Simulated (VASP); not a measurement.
# TaTe (Pm-3m) in VASP: notebook

The runs below take TaTe through single point, relaxation of cell and atoms, with PBE, PBEsol+D3(BJ), PBEsol+D4.

Everything below comes from runs of VASP 6.6.1. Logs are shortened: lines on timing, memory, paths and dates and some standing lists are left out, and cuts for length are marked.

## (1) The cell of the first run

The structure is cubic, space group Pm-3m (No. 221). The conventional cell has a = 3.617 Å, b = 3.617 Å, c = 3.617 Å, α = 90.00°, β = 90.00°, γ = 90.00°. Ta (site symmetry m-3m) has 8 Te at 3.13 Å and 6 Ta at 3.62 Å within 4.1 Å. Within 4.1 Å of Te (site symmetry m-3m) lie 8 Ta at 3.13 Å and 6 Te at 3.62 Å.

## (2) Single point, PBE

Input file INCAR:

```
SYSTEM = TaTe
PREC     = Accurate       ! precision mode
ENCUT    = 500            ! plane-wave cutoff, eV
EDIFF    = 1E-6           ! SCF threshold, eV
ISMEAR   = 0              ! smearing method
SIGMA    = 0.028999999999999998 ! smearing width, eV
LREAL    = .FALSE.        ! projectors in reciprocal space
LASPH    = .TRUE.         ! aspherical terms in the spheres
NELM     = 120            ! most SCF steps
ALGO     = Normal         ! electronic algorithm
ISIF     = 2              ! what is computed and relaxed
LWAVE    = .FALSE.        ! write WAVECAR
LCHARG   = .TRUE.         ! write CHGCAR
GGA      = PE             ! functional
LELF     = .TRUE.         ! ELF
LVHAR    = .TRUE.       
NBANDS   = 16             ! bands
GGA_COMPAT= .FALSE.
```

Input file KPOINTS:

```
regular mesh
0
G
  7 7 7
  0 0 0
```

Input file POSCAR:

```
TaTe
1.0
    3.6169455900      0.0000000000      0.0000000000
    0.0000000000      3.6169455900      0.0000000000
    0.0000000000      0.0000000000      3.6169455900
Ta Te
1 1
Direct
    0.0000000000      0.0000000000      0.0000000000
    0.5000000000      0.5000000000      0.5000000000
```

Potentials or basis: VASP PAW PBE potentials, release 64 (Ta_pv, Te).

Command:

```
> cat potpaw_PBE.64/Ta_pv/POTCAR potpaw_PBE.64/Te/POTCAR > POTCAR
> mpirun -np 1 vasp_std > vasp.out
```

OUTCAR:

```text
SYSTEM = TaTe
   PREC = Accurate
   ENCUT = 500
   EDIFF = 1E-6
   ISMEAR = 0
   LREAL = .FALSE.
   LASPH = .TRUE.
   NELM = 120
   ISIF = 2
   GGA = PE

 ion  position               nearest neighbor table
   1  0.000  0.000  0.000-   2 3.13   2 3.13   2 3.13   2 3.13   2 3.13   2 3.13   2 3.13   2 3.13

   2  0.500  0.500  0.500-   1 3.13   1 3.13   1 3.13   1 3.13   1 3.13   1 3.13   1 3.13   1 3.13

  LATTYP: Found a simple cubic cell.
 ALAT       =     3.6169455900

  Lattice vectors:

 A1 = (   3.6169455900,   0.0000000000,   0.0000000000)
 A2 = (   0.0000000000,   3.6169455900,   0.0000000000)
 A3 = (   0.0000000000,   0.0000000000,   3.6169455900)

Analysis of symmetry for initial positions (statically):
=====================================================================
 Subroutine PRICEL returns:
 Original cell was already a primitive cell.

 Routine SETGRP: Setting up the symmetry group for a
 simple cubic supercell.

 Subroutine GETGRP returns: Found 48 space group operations
 (whereof 48 operations were pure point group operations)
 out of a pool of 48 trial point group operations.

The static configuration has the point symmetry O_h .

Analysis of symmetry for dynamics (positions and initial velocities):
=====================================================================
 Subroutine PRICEL returns:
 Original cell was already a primitive cell.

 Routine SETGRP: Setting up the symmetry group for a
 simple cubic supercell.

 Subroutine GETGRP returns: Found 48 space group operations
 (whereof 48 operations were pure point group operations)
 out of a pool of 48 trial point group operations.

The dynamic configuration has the point symmetry O_h .

 Subroutine INISYM returns: Found 48 space group operations
 (whereof 48 operations are pure point group operations),
 and found     1 'primitive' translations

----------------------------------------------------------------------------------------

                                     Primitive cell

  volume of cell :      47.3180

  direct lattice vectors                    reciprocal lattice vectors
     3.616945590  0.000000000  0.000000000     0.276476374  0.000000000  0.000000000
     0.000000000  3.616945590  0.000000000     0.000000000  0.276476374  0.000000000
     0.000000000  0.000000000  3.616945590     0.000000000  0.000000000  0.276476374

  length of vectors
     3.616945590  3.616945590  3.616945590     0.276476374  0.276476374  0.276476374

  position of ions in fractional coordinates (direct lattice)
     0.000000000  0.000000000  0.000000000
     0.500000000  0.500000000  0.500000000

  ion indices of the primitive-cell ions
   primitive index   ion index
                 1           1
                 2           2

----------------------------------------------------------------------------------------

 KPOINTS: regular mesh

Automatic generation of k-mesh.
 Grid dimensions read from file:
 generate k-points for:    7    7    7

 Generating k-lattice:

  Cartesian coordinates                     Fractional coordinates (reciprocal lattice)
     0.039496625  0.000000000  0.000000000     0.142857143  0.000000000  0.000000000
     0.000000000  0.039496625  0.000000000     0.000000000  0.142857143  0.000000000
     0.000000000  0.000000000  0.039496625     0.000000000  0.000000000  0.142857143

  Length of vectors
     0.039496625  0.039496625  0.039496625

  Shift w.r.t. Gamma in fractional coordinates (k-lattice)
     0.000000000  0.000000000  0.000000000

 Subroutine IBZKPT returns following result:
 ===========================================

 Found     20 irreducible k-points:

 Following reciprocal coordinates:
            Coordinates               Weight
  0.000000  0.000000  0.000000      1.000000
  0.142857  0.000000  0.000000      6.000000
  0.285714  0.000000  0.000000      6.000000
  0.428571  0.000000  0.000000      6.000000
  0.142857  0.142857  0.000000     12.000000
  0.285714  0.142857  0.000000     24.000000
[... 12 lines left out ...]
  0.428571  0.428571  0.285714     24.000000
  0.428571  0.428571  0.428571      8.000000
   k-points           NKPTS =     20   k-points in BZ     NKDIM =     20   number of bands    NBANDS=     16
   number of dos      NEDOS =    301   number of ions     NIONS =      2
   total plane-waves  NPLWV =  21952
   dimension x,y,z NGX =    28 NGY =   28 NGZ =   28
   dimension x,y,z NGXF=    56 NGYF=   56 NGZF=   56
   ions per type =               1   1
   NGX,Y,Z   is equivalent  to a cutoff of  12.87, 12.87, 12.87 a.u.
   NGXF,Y,Z  is equivalent  to a cutoff of  25.74, 25.74, 25.74 a.u.
 SYSTEM =  TaTe
   PREC   = accura    normal or accurate (medium, high low for compatibility)
   ISTART =      0    job   : 0-new  1-cont  2-samecut
   ICHARG =      2    charge: 1-file 2-atom 10-const
   ISPIN  =      1    spin polarized calculation?
   LNONCOLLINEAR =      F non collinear calculations
   LSORBIT =      F    spin-orbit coupling
   LASPH  =      T    aspherical Exc in radial PAW
   ENCUT  =  500.0 eV  36.75 Ry    6.06 a.u.   6.59  6.59  6.59*2*pi/ulx,y,z
   NELM   =    120;   NELMIN=  2; NELMDL= -5     # of ELM steps
   EDIFF  = 0.1E-05   stopping-criterion for ELM
   LREAL  =      F    real-space projection
   EDIFFG = 0.1E-04   stopping-criterion for IOM
   NSW    =      0    number of steps for IOM
   IBRION =     -1    ionic relax: 0-MD 1-quasi-New 2-CG
   NFREE  =      0    steps in history (QN), initial steepest desc. (CG)
   ISIF   =      2    stress and relaxation
   ISYM   =      2    0-nonsym 1-usesym 2-fastsym
   POTIM  = 0.5000    time-step for ionic-motion
   TEBEG  =    0.0;   TEEND  =   0.0 temperature during run
   PSTRESS=    0.0 pullay stress
   NELECT =      17.0000    total number of electrons
   NUPDOWN=      -1.0000    fix difference up-down
   EMIN   =  10.00;   EMAX   =-10.00  energy-range for DOS
   EFERMI =   0.00;   METHOD = LEGACY
   ISMEAR =     0;   SIGMA  =   0.03  broadening in eV -4-tet -1-fermi 0-gaus
   EFERMI_NEDOS =   21; number of points for ismear=-14 and -15
   IALGO  =     38    algorithm
   IMIX   =      4    mixing-type and parameters
     AMIX     =   0.40;   BMIX     =  1.00
     AMIX_MAG =   1.60;   BMIX_MAG =  1.00
  volume/ion in A,a.u.               =      23.66       159.66
  Fermi-wavevector in a.u.,A,eV,Ry     =   1.163811  2.199284 18.428496  1.354456
  Thomas-Fermi vector in A             =   2.300356
   LORBIT       =      0    0 simple, 1 ext, 2 COOP (PROOUT), +10 PAW based schemes
   GGA     = PE    functional components
   LHFCALC =     F    Hartree Fock is set to
   AEXX    =    0.0000 exact exchange contribution
   IVDW    =     0    specifies the selected vdW correction
   LEPSILON=     F    determine dielectric tensor
   LRPA    =     F    only Hartree local field effects (RPA)
 non-spin polarized calculation
 Gauss-broadening in eV      SIGMA  =   0.03
  energy-cutoff  :      500.00
  volume of cell :       47.32
 maximum number of plane-waves:      1225
 NGX is ok and might be reduce to    28
   NGX = 13   NGY = 13   NGZ = 13

 number of electron      17.0000002 magnetization

 Free energy of the ion-electron system (eV)
  ---------------------------------------------------
  ext. energy  EPLUGINS =         0.00000000
  ---------------------------------------------------
  free energy    TOTEN  =       -14.10920698 eV

  energy without entropy =      -14.10745127  energy(sigma->0) =      -14.10832913

 E-fermi :   7.8077     XC(G=0): -11.0941

 val. band max:        7.7632120263   @ k =   0.4286   0.4286   0.1429
 cond. band min:       7.8130098713   @ k =   0.4286   0.4286   0.1429
 fundamental gap:      0.0497978450
 Fermi energy:         7.8076991731

 k-point     1 :       0.0000    0.0000    0.0000
  band No.  band energies     occupation
      1     -27.6090      2.00000
      2     -27.6090      2.00000
      3     -27.6090      2.00000
      4      -5.9795      2.00000
      5       5.5485      2.00000
      6       5.5485      2.00000
[... 8 lines left out ...]
     15      15.4956      0.00000
     16      19.7890      0.00000

 k-point     2 :       0.1429    0.0000    0.0000
  band No.  band energies     occupation
      1     -27.6231      2.00000
      2     -27.6077      2.00000
      3     -27.6077      2.00000
      4      -5.7802      2.00000
      5       3.9403      2.00000
      6       5.6555      2.00000
[... 8 lines left out ...]
     15      16.0843      0.00000
     16      18.5974      0.00000

 k-point     3 :       0.2857    0.0000    0.0000
  band No.  band energies     occupation
      1     -27.6545      2.00000
      2     -27.6048      2.00000
      3     -27.6048      2.00000
      4      -5.2486      2.00000
      5       1.8368      2.00000
      6       5.4825      2.00000
[... 8 lines left out ...]
     15      16.1562      0.00000
     16      16.3083      0.00000

 k-point     4 :       0.4286    0.0000    0.0000
  band No.  band energies     occupation
      1     -27.6796      2.00000
      2     -27.6024      2.00000
      3     -27.6024      2.00000
      4      -4.6763      2.00000
      5       0.4235      2.00000
      6       5.1874      2.00000
[... 8 lines left out ...]
     15      13.8513      0.00000
     16      14.4938      0.00000

 k-point     5 :       0.1429    0.1429    0.0000
  band No.  band energies     occupation
      1     -27.6222      2.00000
      2     -27.6212      2.00000
      3     -27.6065      2.00000
      4      -5.5916      2.00000
      5       3.8120      2.00000
      6       4.2948      2.00000
[... 8 lines left out ...]
     15      15.9283      0.00000
     16      16.6701      0.00000

 k-point     6 :       0.2857    0.1429    0.0000
  band No.  band energies     occupation
      1     -27.6529      2.00000
      2     -27.6185      2.00000
      3     -27.6036      2.00000
      4      -5.0937      2.00000
      5       2.0044      2.00000
      6       4.3864      2.00000
[... 8 lines left out ...]
     15      14.4985      0.00000
     16      16.2077      0.00000
[... 191 lines left out ...]
 k-point    17 :       0.2857    0.2857    0.2857
  band No.  band energies     occupation
      1     -27.6460      2.00000
      2     -27.6436      2.00000
      3     -27.6436      2.00000
      4      -4.1808      2.00000
      5       3.0543      2.00000
      6       3.0543      2.00000
[... 8 lines left out ...]
     15      14.5247      0.00000
     16      17.5801      0.00000

 k-point    18 :       0.4286    0.2857    0.2857
  band No.  band energies     occupation
      1     -27.6683      2.00000
      2     -27.6425      2.00000
      3     -27.6408      2.00000
      4      -3.8129      2.00000
      5       2.0052      2.00000
      6       2.9732      2.00000
[... 8 lines left out ...]
     15      13.8440      0.00000
     16      17.1527      0.00000

 k-point    19 :       0.4286    0.4286    0.2857
  band No.  band energies     occupation
      1     -27.6654      2.00000
      2     -27.6651      2.00000
      3     -27.6391      2.00000
      4      -3.4649      2.00000
      5       2.2880      2.00000
      6       2.3223      2.00000
[... 8 lines left out ...]
     15      13.4687      0.00000
     16      15.3032      0.00000

 k-point    20 :       0.4286    0.4286    0.4286
  band No.  band energies     occupation
      1     -27.6625      2.00000
      2     -27.6620      2.00000
      3     -27.6620      2.00000
      4      -3.0189      2.00000
      5       2.1812      2.00000
      6       2.1812      2.00000
[... 8 lines left out ...]
     15      12.2115      0.00000
     16      13.1769      0.00000

------------------------ aborting loop because EDIFF is reached ----------------------------------------

  FORCE on cell =-STRESS in cart. coord.  units (eV):
  Direction    XX          YY          ZZ          XY          YZ          ZX
  --------------------------------------------------------------------------------------
  -------------------------------------------------------------------------------------
  Total       -4.8950327     -4.8950327     -4.8950327      0.0000000     -0.0000000     -0.0000000
  in kB     -165.7449295   -165.7449295   -165.7449295      0.0000000     -0.0000000     -0.0000000
  external PRESSURE =    -165.7449295 kB  Pullay stress =       0.0000000 kB

 VOLUME and BASIS-vectors are now :
 -----------------------------------------------------------------------------
  energy-cutoff  :      500.00
  volume of cell :       47.32
      direct lattice vectors                 reciprocal lattice vectors
     3.616945590  0.000000000  0.000000000     0.276476374  0.000000000  0.000000000
     0.000000000  3.616945590  0.000000000     0.000000000  0.276476374  0.000000000
     0.000000000  0.000000000  3.616945590     0.000000000  0.000000000  0.276476374

 POSITION                                       TOTAL-FORCE (eV/Angst)
 -----------------------------------------------------------------------------------
      0.00000      0.00000      0.00000         0.000000      0.000000      0.000000
      1.80847      1.80847      1.80847         0.000000      0.000000      0.000000
 -----------------------------------------------------------------------------------
    total drift:                               -0.000000      0.000000     -0.000000

  FREE ENERGIE OF THE ION-ELECTRON SYSTEM (eV)
  ---------------------------------------------------
  free  energy   TOTEN  =       -14.1092069784 eV

  energy  without entropy=      -14.1074512749  energy(sigma->0) =      -14.10832913
```

Run time: 9.2 s. Hardware: 1 thread of AMD EPYC 9R14 (Zen 4), shared host; peak memory 0.13 GiB.

What came out:

| Property | Result |
| --- | --- |
| Free energy | -14.1092 eV |
| Pressure | -16.6 GPa |

Caveat: spin-orbit coupling is left out, which moves the levels of the heavy elements.

(Continued in part 2 of 2.)
